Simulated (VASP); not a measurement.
# Al15CdN16 (a cell with a defect) in VASP: a series of runs, part 3 of 3

VASP 6.6.1.

## (6) Single point, PBE, collinear spin

Input file INCAR:

```
SYSTEM = Al15CdN16
PREC     = Accurate       ! precision mode
ENCUT    = 520            ! plane-wave cutoff, eV
EDIFF    = 1E-7           ! SCF threshold, eV
ISMEAR   = 0              ! smearing method
SIGMA    = 0.01           ! smearing width, eV
LREAL    = Auto         
LASPH    = .TRUE.         ! aspherical terms in the spheres
NELM     = 150            ! most SCF steps
ALGO     = Normal         ! electronic algorithm
ISIF     = 2              ! what is computed and relaxed
LWAVE    = .FALSE.        ! write WAVECAR
LCHARG   = .FALSE.        ! write CHGCAR
ISPIN    = 2              ! spin polarisation
MAGMOM   = 0 0 0 0 0 0 0 0 0 0 0 0 0 0 0 0.07 0.38 0.01 0 0.06 0.12 0 0.01 0 0.11 0.01 0.02 0 0.01 0 0 0 ! initial moments
LORBIT   = 11             ! projections on sites
NUPDOWN  = 1.0            ! fixed moment
GGA      = PE             ! functional
NBANDS   = 94             ! bands
```

Input file KPOINTS:

```
Automatic mesh
0
Gamma
  1 1 1
  0.25 0.25 0.25
```

Input file POSCAR:

```
Al15CdN16
1.0
    6.2595139092      0.0000000618      0.0000000000
   -3.1297570081      5.4208980298      0.0000000000
    0.0000000000      0.0000000000     10.0348065900
Al Cd N
15 1 16
Direct
    0.3361709187      0.1657144358      0.2421363035
    0.3392734681      0.1638632994      0.7554199950
    0.1697684372      0.3339953231      0.9969943275
    0.3368802201      0.6710656018      0.2445895493
    0.1641512685      0.8306063841      0.5011003703
    0.3386022718      0.6698226147      0.7551123373
    0.1667236956      0.8325773240      1.0000423859
    0.8318668263      0.1657837245      0.2446348900
    0.6717721931      0.3381717263      0.5008399937
    0.8336478519      0.1648911953      0.7548910443
    0.6702620562      0.3363922615      1.0000067360
    0.8346967157      0.6677306023      0.2492394181
    0.6661919671      0.8373052094      0.4992976538
    0.8356941872      0.6674203391      0.7495898946
    0.6697875587      0.8334444819      1.0000299819
    0.1629460287      0.3398851647      0.5054339715
    0.3502214032      0.1516736443      0.4309160452
    0.1698073858      0.3330299735      0.1884221022
    0.3369481471      0.1660214832      0.9434595753
    0.1730045966      0.3309238902      0.7172620575
    0.3513760519      0.7052300611      0.4294319679
    0.1653169486      0.8306400404      0.1869861683
    0.3362914508      0.6719790453      0.9431357884
    0.1709764017      0.8316150330      0.6901875043
    0.7984965359      0.1519490770      0.4293379558
    0.6713488258      0.3364912555      0.1870784445
    0.8316550947      0.1674176381      0.9430938065
    0.6715278315      0.3321016215      0.6900889077
    0.8322762083      0.6701362201      0.4399636322
    0.6711807093      0.8314417921      0.1867999302
    0.8342624790      0.6686277052      0.9378796075
    0.6699591514      0.8333489514      0.6903245160
```

Potentials or basis: VASP PAW PBE potentials, release 64 (Al, Cd, N).

Command:

```
$ cat potpaw_PBE.64/Al/POTCAR potpaw_PBE.64/Cd/POTCAR potpaw_PBE.64/N/POTCAR > POTCAR
$ mpirun -np 1 vasp_std > vasp.out
```

OUTCAR:

```text
SYSTEM = Al15CdN16
   PREC = Accurate
   ENCUT = 520
   EDIFF = 1E-7
   ISMEAR = 0
   LREAL = Auto
   LASPH = .TRUE.
   NELM = 150
   ISIF = 2
   ISPIN = 2
   LORBIT = 11
   NUPDOWN = 1.0
   GGA = PE

 ion  position               nearest neighbor table
   1  0.336  0.166  0.242-  18 1.89  22 1.90  26 1.90  17 1.90   7 3.03  11 3.03   3 3.06   4 3.10
                             8 3.10  12 3.13  12 3.13   8 3.16   4 3.16   9 3.17   5 3.17  16 3.24
   2  0.339  0.164  0.755-  20 1.85  19 1.89  24 1.92  28 1.92  11 3.04   7 3.04   3 3.04   6 3.09
                            10 3.09   9 3.13   5 3.13  14 3.13  14 3.13  16 3.15  10 3.17   6 3.17
   3  0.170  0.334  0.997-  19 1.89  23 1.91  27 1.91  18 1.92   6 3.03  10 3.04   2 3.04   1 3.06
                             4 3.08   8 3.09  11 3.13  15 3.13   7 3.13   7 3.13  15 3.13  11 3.13
   4  0.337  0.671  0.245-  21 1.86  22 1.89  30 1.90  18 1.92   7 3.04  15 3.05   3 3.08   8 3.10
                             1 3.10  13 3.12  12 3.13  12 3.13   5 3.14   1 3.16   8 3.16  16 3.17
   5  0.164  0.831  0.501-  21 1.85  17 1.88  24 1.90  29 1.90  14 3.06  16 3.07   9 3.08  12 3.09
                            13 3.12   2 3.13   6 3.13  13 3.14   4 3.14   1 3.17   9 3.18  16 3.19
   6  0.339  0.670  0.755-  20 1.88  23 1.89  24 1.90  32 1.91   3 3.03  15 3.04   7 3.05  16 3.08
                             2 3.09  10 3.10  14 3.12  13 3.12   5 3.13  14 3.14  10 3.16   2 3.17
   7  0.167  0.833  0.000-  22 1.88  23 1.88  19 1.89  31 1.91   1 3.03   2 3.04   4 3.04   6 3.05
                            12 3.08  14 3.09  11 3.11  15 3.11   3 3.13   3 3.13  15 3.15  11 3.15
   8  0.832  0.166  0.245-  25 1.86  26 1.89  30 1.90  18 1.92  11 3.04  15 3.04   3 3.09   4 3.10
                             1 3.10  13 3.11  12 3.13  12 3.13   9 3.14   1 3.16   4 3.16  16 3.17
   9  0.672  0.338  0.501-  25 1.85  17 1.89  28 1.90  29 1.90  14 3.07  16 3.07   5 3.08  12 3.09
[... 17 lines left out ...]
  19  0.337  0.166  0.943-   2 1.89  11 1.89   3 1.89   7 1.89
  20  0.173  0.331  0.717-   2 1.85   6 1.88  10 1.88  16 2.13
  21  0.351  0.705  0.429-   5 1.85  13 1.85   4 1.86  16 2.12
  22  0.165  0.831  0.187-   7 1.88   4 1.89  12 1.90   1 1.90
[... 8 lines left out ...]
  31  0.834  0.669  0.938-  14 1.89  15 1.89  11 1.91   7 1.91
  32  0.670  0.833  0.690-  14 1.89   6 1.91  10 1.91  13 1.92

  LATTYP: Found a hexagonal cell.
 ALAT       =     6.2595139092
 C/A-ratio  =     1.6031287310

[... 752 lines left out ...]
      5      -7.8250      1.00000
      6      -7.7185      1.00000
[... 487 lines left out ...]
     79      12.6063      0.00000
     80      12.8390      0.00000
 [bands above 80 left out]

------------------------ aborting loop because EDIFF is reached ----------------------------------------

  FORCE on cell =-STRESS in cart. coord.  units (eV):
  Direction    XX          YY          ZZ          XY          YZ          ZX
  --------------------------------------------------------------------------------------
  -------------------------------------------------------------------------------------
  Total        7.9884671      6.7205539     20.2430250     -1.0349406     -0.5235855      1.0604841
  in kB       37.5883426     31.6223976     95.2500337     -4.8697329     -2.4636403      4.9899235
  external PRESSURE =      54.8202580 kB  Pullay stress =       0.0000000 kB

 VOLUME and BASIS-vectors are now :
 -----------------------------------------------------------------------------
  energy-cutoff  :      520.00
  volume of cell :      340.50
      direct lattice vectors                 reciprocal lattice vectors
     6.259513909  0.000000062  0.000000000     0.159756813  0.092235641  0.000000000
    -3.129757008  5.420898030  0.000000000    -0.000000002  0.184471279  0.000000000
     0.000000000  0.000000000 10.034806590     0.000000000  0.000000000  0.099653141

 POSITION                                       TOTAL-FORCE (eV/Angst)
 -----------------------------------------------------------------------------------
      1.58562      0.89832      2.42979         0.165371     -0.076256      0.311051
      1.61083      0.88829      7.58049         0.152453     -0.082503     -0.054943
      0.01734      1.81055     10.00465        -0.147071      0.058324      0.001860
      0.00843      3.63778      2.45441         0.107690     -0.086103     -0.138839
     -1.57209      4.50263      5.02845        -0.111523      0.450697     -0.117450
      0.02310      3.63104      7.57741         0.064322     -0.079023      0.023491
[... 24 lines left out ...]
      3.12944      3.62456      9.41144         0.161249     -0.080839     -0.002331
      1.58544      4.51750      6.92727        -0.170833      0.108089     -0.141049
 -----------------------------------------------------------------------------------
    total drift:                                0.010709     -0.000050      0.016650

  FREE ENERGIE OF THE ION-ELECTRON SYSTEM (eV)
  ---------------------------------------------------
  free  energy   TOTEN  =      -231.6776534913 eV

  energy  without entropy=     -231.6776534913  energy(sigma->0) =     -231.67765349

 total charge

# of ion       s       p       d       tot
------------------------------------------
    1        0.376   0.434   0.000   0.810
    2        0.376   0.440   0.000   0.816
    3        0.372   0.424   0.000   0.796
    4        0.376   0.437   0.000   0.813
    5        0.377   0.445   0.000   0.822
    6        0.376   0.439   0.000   0.815
[... 24 lines left out ...]
   31        1.230   2.619   0.000   3.849
   32        1.229   2.606   0.000   3.835
--------------------------------------------------
tot         25.881  48.732   9.577  84.190

 magnetization (x)

# of ion       s       p       d       tot
------------------------------------------
    1       -0.001  -0.001   0.000  -0.002
    2       -0.000   0.000   0.000   0.000
    3       -0.000  -0.000   0.000  -0.000
    4       -0.001  -0.001   0.000  -0.001
    5       -0.001  -0.000   0.000  -0.001
    6       -0.000   0.000   0.000   0.000
[... 24 lines left out ...]
   31        0.000   0.001   0.000   0.001
   32       -0.000   0.001   0.000   0.001
--------------------------------------------------
tot          0.001   0.658   0.054   0.714
```

OSZICAR:

```text
N       E                     dE             d eps       ncg     rms          rms(c)
DAV:   1     0.639716968839E+03    0.63972E+03   -0.64366E+04  2256   0.133E+03
DAV:   2    -0.205013978603E+03   -0.84473E+03   -0.81394E+03  2784   0.286E+02
[... 11 lines left out ...]
DAV:  14    -0.231677609278E+03    0.11870E-03   -0.16381E-03  2928   0.129E-01    0.476E-02
DAV:  15    -0.231677658596E+03   -0.49317E-04   -0.29728E-04  2648   0.529E-02    0.391E-02
DAV:  16    -0.231677650310E+03    0.82852E-05   -0.69580E-05  2808   0.248E-02    0.141E-02
DAV:  17    -0.231677652433E+03   -0.21229E-05   -0.17578E-05  2680   0.146E-02    0.712E-03
DAV:  18    -0.231677653405E+03   -0.97134E-06   -0.23898E-06  2488   0.562E-03    0.353E-03
DAV:  19    -0.231677653491E+03   -0.86578E-07   -0.66634E-07  2600   0.282E-03
   1 F= -.23167765E+03 E0= -.23167765E+03  d E =-.247140E-17  mag=     1.0000
```

stdout:

```text
POSCAR found type information on POSCAR AlCdN
 POSCAR found :  3 types and      32 ions
 scaLAPACK will be used
 LDA part: xc-table for (Slater+PW92), standard interpolation
 POSCAR, INCAR and KPOINTS ok, starting setup
 FFT: planning ... GRIDC
 FFT: planning ... GRID_SOFT
 FFT: planning ... GRID
 WAVECAR not read
 entering main loop
```

It took 18 min on 1 thread of Intel Xeon Platinum 8259CL at 2.50GHz (Skylake/Cascade Lake), shared host; peak memory 0.71 GiB.

What came out:

```yaml
Free_energy: -231.6777 eV
Pressure: 5.5 GPa
Largest_force: 0.479 eV/Å
Net_moment: 1.00 μB per cell
Site_moments: Al -0.00, +0.00 (each value once); Cd +0.09; N +0.24, +0.01, +0.00, +0.05, +0.15, -0.00, +0.14 (each value once) μB
Valence_electrons_inside_the_program's_atomic_spheres: Al 0.81, 0.82, 0.80 (each value once); Cd 10.53; N 3.78, 3.83, 3.86, 3.84, 3.85 (each value once)
```

Forces on the atoms (eV/Å):
```
Al   0.165 -0.076  0.311
Al   0.152 -0.083 -0.055
Al  -0.147  0.058  0.002
Al   0.108 -0.086 -0.139
Al  -0.112  0.451 -0.117
Al   0.064 -0.079  0.023
Al  -0.127  0.068  0.001
Al   0.110 -0.046 -0.155
Al  -0.446 -0.127 -0.101
Al   0.111 -0.015  0.056
Al  -0.096  0.051  0.023
Al   0.123 -0.101  0.014
Al   0.211 -0.139  0.198
Al   0.142 -0.090  0.009
Al  -0.112  0.092 -0.004
Cd   0.346 -0.176  0.038
N    0.170 -0.090 -0.006
N   -0.229  0.135 -0.009
N    0.175 -0.103  0.034
N   -0.255  0.137  0.093
N   -0.069  0.011 -0.065
N   -0.144  0.099 -0.030
N    0.193 -0.103 -0.017
N   -0.138  0.061  0.075
N   -0.064  0.030 -0.068
N   -0.155  0.120 -0.036
N    0.184 -0.141 -0.025
N   -0.129  0.090  0.061
N    0.158 -0.085 -0.006
N   -0.182  0.110  0.039
N    0.161 -0.081 -0.002
N   -0.171  0.108 -0.141
```

Stress tensor (GPa, compression positive):
```
 3.76 -0.49  0.50
-0.49  3.16 -0.25
 0.50 -0.25  9.53
```

Caveat: the k points lie up to 0.58 Å⁻¹ apart; the total moment is fixed, so each spin has its own Fermi level and the state may be an excited one.
